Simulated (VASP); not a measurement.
# AlNi in VASP: further runs

AlNi is run at these levels: LDA; tasks: vibrations by perturbation theory, elastic constants.

Program: VASP 6.6.1. These are calculated values, not measurements. Logs are shortened: lines on timing, memory, paths and dates and some standing lists are left out, and cuts for length are marked.

## Step 1: The cell of the first run

The typed cell holds 2 atoms: a = 2.832 Å, b = 2.832 Å, c = 2.835 Å, α = 90.00°, β = 90.00°, γ = 90.00°.

## Step 2: Vibrations by perturbation theory, LDA

Input file INCAR:

```
ALGO = All
EDIFF = 1E-8
ENCUT = 540
GGA_COMPAT = F
IBRION = 8
ISEARCH = 1
ISIF = 2
ISMEAR = -1
KPAR = 4
LASPH = T
LCHARG = F
LREAL = F
LWAVE = F
NBANDS = 14
NELM = 300
NSW = 1
PREC = Accurate
SIGMA = 0.05
```

Input file KPOINTS:

```
k-points
0
Gamma
  16 16 14
```

Input file POSCAR:

```
AlNi
1.0
    2.0028655974     -2.0028644312      0.0000000000
    2.0028655974      2.0028644312      0.0000000000
    0.0000000000      0.0000000000      2.8351334320
Al Ni
1 1
Direct
    0.0000000000      0.0000000000      0.0000000000
    0.5000000000      0.5000000000      0.5000000000
```

Potentials or basis: VASP PAW LDA potentials, release 64 (Al, Ni).

Run with:

```sh
$ cat potpaw_LDA.64/Al/POTCAR potpaw_LDA.64/Ni/POTCAR > POTCAR
$ mpirun -np 4 vasp_std > vasp.out
```

OUTCAR:

```text
EDIFF = 1E-8
   ENCUT = 540
   IBRION = 8
   ISIF = 2
   ISMEAR = -1
   LASPH = T
   LREAL = F
   NELM = 300
   NSW = 1
   PREC = Accurate

 ion  position               nearest neighbor table
   1  0.000  0.000  0.000-   2 2.45   2 2.45   2 2.45   2 2.45   2 2.45   2 2.45   2 2.45   2 2.45

   2  0.500  0.500  0.500-   1 2.45   1 2.45   1 2.45   1 2.45   1 2.45   1 2.45   1 2.45   1 2.45

  LATTYP: Found a simple tetragonal cell.
 ALAT       =     2.8324788668
 C/A-ratio  =     1.0009371880

  Lattice vectors:

 A1 = (   2.0028655974,  -2.0028644312,   0.0000000000)
 A2 = (   2.0028655974,   2.0028644312,   0.0000000000)
 A3 = (   0.0000000000,   0.0000000000,   2.8351334320)

Analysis of symmetry for initial positions (statically):
=====================================================================
 Subroutine PRICEL returns:
 Original cell was already a primitive cell.

 Routine SETGRP: Setting up the symmetry group for a
 simple tetragonal supercell.

 Subroutine GETGRP returns: Found 16 space group operations
 (whereof 16 operations were pure point group operations)
 out of a pool of 16 trial point group operations.

The static configuration has the point symmetry D_4h.

Analysis of symmetry for dynamics (positions and initial velocities):
=====================================================================
 Subroutine PRICEL returns:
 Original cell was already a primitive cell.

 Routine SETGRP: Setting up the symmetry group for a
 simple tetragonal supercell.

 Subroutine GETGRP returns: Found 16 space group operations
 (whereof 16 operations were pure point group operations)
 out of a pool of 16 trial point group operations.

The dynamic configuration has the point symmetry D_4h.

 Subroutine INISYM returns: Found 16 space group operations
 (whereof 16 operations are pure point group operations),
 and found     1 'primitive' translations

----------------------------------------------------------------------------------------

                                     Primitive cell

  volume of cell :      22.7461

  direct lattice vectors                    reciprocal lattice vectors
     2.002865597 -2.002864431  0.000000000     0.249642313 -0.249642458  0.000000000
     2.002865597  2.002864431  0.000000000     0.249642313  0.249642458  0.000000000
     0.000000000  0.000000000  2.835133432     0.000000000  0.000000000  0.352717085

  length of vectors
     2.832478867  2.832478867  2.835133432     0.353047647  0.353047647  0.352717085

  position of ions in fractional coordinates (direct lattice)
     0.000000000  0.000000000  0.000000000
     0.500000000  0.500000000  0.500000000

  ion indices of the primitive-cell ions
   primitive index   ion index
                 1           1
                 2           2

----------------------------------------------------------------------------------------

 KPOINTS: k-points

Automatic generation of k-mesh.
 Grid dimensions read from file:
 generate k-points for:   16   16   14

 Generating k-lattice:

  Cartesian coordinates                     Fractional coordinates (reciprocal lattice)
     0.015602645 -0.015602654  0.000000000     0.062500000  0.000000000  0.000000000
     0.015602645  0.015602654  0.000000000     0.000000000  0.062500000  0.000000000
     0.000000000  0.000000000  0.025194078     0.000000000  0.000000000  0.071428571

  Length of vectors
[... 86 lines left out ...]
 non-spin polarized calculation
  energy-cutoff  :      540.00
  volume of cell :       22.75
 maximum number of plane-waves:       672
 NGX is ok and might be reduce to    24

--------------------------------------- Ionic step        1  -------------------------------------------

 number of electron      12.9999994 magnetization

 Free energy of the ion-electron system (eV)
  ---------------------------------------------------
  ext. energy  EPLUGINS =         0.00000000
  ---------------------------------------------------
  free energy    TOTEN  =       -12.20002527 eV

  energy without entropy =      -12.19404743  energy(sigma->0) =      -12.19703635

 E-fermi :  10.4207     XC(G=0): -12.5457

 val. band max:       10.4149503171   @ k =   0.2500   0.0625   0.3571
 cond. band min:      10.4306341119   @ k =   0.5000   0.5000   0.2857
 fundamental gap:      0.0156837948
 Fermi energy:        10.4207334523

 k-point     1 :       0.0000    0.0000    0.0000
  band No.  band energies     occupation
      1      -1.0261      2.00000
      2       6.9337      2.00000
      3       6.9352      2.00000
      4       8.7568      2.00000
      5       8.7568      2.00000
      6       8.7577      2.00000
      7      16.0867      0.00000
      8      16.1212      0.00000
      9      16.1212      0.00000
     10      18.8073      0.00000
     11      18.8144      0.00000
     12      24.9034      0.00000
     13      31.8080      0.00000
     14      31.8222      0.00000
[... 377 lines left out ...]
      1       3.5366      2.00000
      2       3.6913      2.00000
      3       7.5064      2.00000
      4       7.9389      2.00000
      5       8.0270      2.00000
      6       8.7449      2.00000
      7       9.7295      2.00000
      8      17.5917      0.00000
      9      18.5586      0.00000
     10      21.0970      0.00000
     11      21.8535      0.00000
     12      22.0281      0.00000
     13      26.3527      0.00000
     14      26.9443      0.00000

 [... further k-points ...]

------------------------ aborting loop because EDIFF is reached ----------------------------------------

  FORCE on cell =-STRESS in cart. coord.  units (eV):
  Direction    XX          YY          ZZ          XY          YZ          ZX
  --------------------------------------------------------------------------------------
  -------------------------------------------------------------------------------------
  Total        0.0084145      0.0084145      0.0444138      0.0000000      0.0000000      0.0000000
  in kB        0.5926980      0.5926974      3.1283931      0.0000000      0.0000000      0.0000000
  external PRESSURE =       1.4379295 kB  Pullay stress =       0.0000000 kB

 VOLUME and BASIS-vectors are now :
 -----------------------------------------------------------------------------
  energy-cutoff  :      540.00
  volume of cell :       22.75
      direct lattice vectors                 reciprocal lattice vectors
     2.002865597 -2.002864431  0.000000000     0.249642313 -0.249642458  0.000000000
     2.002865597  2.002864431  0.000000000     0.249642313  0.249642458  0.000000000
     0.000000000  0.000000000  2.835133432     0.000000000  0.000000000  0.352717085

 POSITION                                       TOTAL-FORCE (eV/Angst)
 -----------------------------------------------------------------------------------
      0.00000      0.00000      0.00000        -0.000000     -0.000000      0.000000
      2.00287      0.00000      1.41757         0.000000      0.000000      0.000000
 -----------------------------------------------------------------------------------
    total drift:                                0.000000     -0.000000     -0.000000

  FREE ENERGIE OF THE ION-ELECTRON SYSTEM (eV)
  ---------------------------------------------------
  free  energy   TOTEN  =       -12.2000252724 eV

  energy  without entropy=      -12.1940474478  energy(sigma->0) =      -12.19703636

[... ionic steps 2 to 3 ...]

--------------------------------------- Ionic step        4  -------------------------------------------

------------------------ aborting loop because EDIFF is reached ----------------------------------------
[... 11 lines left out ...]
[... ionic steps 8 to 8 ...]

--------------------------------------- Ionic step        9  -------------------------------------------

 Free energy of the ion-electron system (eV)
  ---------------------------------------------------
  ---------------------------------------------------
  free energy    TOTEN  =        -0.18679542 eV

  energy without entropy =       -0.18679542

------------------------ aborting loop because EDIFF is reached ----------------------------------------

 INTERNAL STRAIN TENSOR  FOR ION    2  DIRECTION 3   (eV/Angst):
 -----------------------------------------------------------------------------
     0.00985  0.00000  0.00000
     0.00000  0.00985  0.00000
     0.00000 -0.00000  0.03094

 INTERNAL STRAIN TENSOR FOR ION    2 for displacements in x,y,z  (eV/Angst):
          X           Y           Z          XY          YZ          ZX
  --------------------------------------------------------------------------------
  x     0.00000     0.00000     0.00000     0.00000     0.00000     0.00000
  y     0.00000     0.00000     0.00000     0.00000     0.00000     0.00000
  z     0.00000     0.00000     0.00000     0.00000     0.00000     0.00000

 SECOND DERIVATIVES (NOT SYMMETRIZED)
 ------------------------------------
               1X          1Y          1Z          2X          2Y          2Z
  1X    -6.477668    0.000000    0.000000    6.477668    0.000000    0.000000
  1Y     0.000000   -6.477661    0.000000    0.000000    6.477661    0.000000
  1Z     0.000000   -0.000000   -6.486026    0.000000    0.000000    6.486026
  2X     6.471361    0.000000    0.000000   -6.471361    0.000000    0.000000
  2Y     0.000000    6.471353    0.000000    0.000000   -6.471353    0.000000
  2Z     0.000000    0.000000    6.490383    0.000000   -0.000000   -6.490383

 Eigenvectors and eigenvalues of the dynamical matrix
 ----------------------------------------------------

   1 f  =    9.261724 THz    58.193129 2PiTHz  308.937863 cm-1    38.303396 meV
             X         Y         Z           dx          dy          dz
      0.000000  0.000000  0.000000     0.000000   -0.000000   -0.827598
      2.002866  0.000000  1.417567     0.000000    0.000000    0.561322
[... 21 lines left out ...]
   6 f/i=    0.002093 THz     0.013153 2PiTHz    0.069826 cm-1     0.008657 meV
             X         Y         Z           dx          dy          dz
      0.000000  0.000000  0.000000     0.561005    0.000346   -0.000000
      2.002866  0.000000  1.417567     0.827812    0.000511    0.000000

--------------------------------------------------------------------------------------------------------

 ELASTIC MODULI CONTR FROM IONIC RELAXATION (kBar)
 Direction    XX          YY          ZZ          XY          YZ          ZX
 --------------------------------------------------------------------------------
 XX           0.0000      0.0000      0.0000      0.0000      0.0000      0.0000
 YY           0.0000      0.0000      0.0000      0.0000      0.0000      0.0000
 ZZ           0.0000      0.0000      0.0000      0.0000      0.0000      0.0000
 XY           0.0000      0.0000      0.0000      0.0000      0.0000      0.0000
 YZ           0.0000      0.0000      0.0000      0.0000      0.0000      0.0000
 ZX           0.0000      0.0000      0.0000      0.0000      0.0000      0.0000
 --------------------------------------------------------------------------------
```

Wall time 3.5 min (4 MPI ranks of Intel Xeon Platinum 8488C (Sapphire Rapids), shared host); peak memory 0.76 GiB.

Results:

```yaml
Highest_phonon_frequency_at_Γ: 309 cm⁻¹
```

Phonon frequencies in cm⁻¹ (negative: imaginary):
```tsv
q point	frequencies
(0.000, 0.000, 0.000)	0 0 0 309 309 309
```

(Part 1 of 2 ends here.)
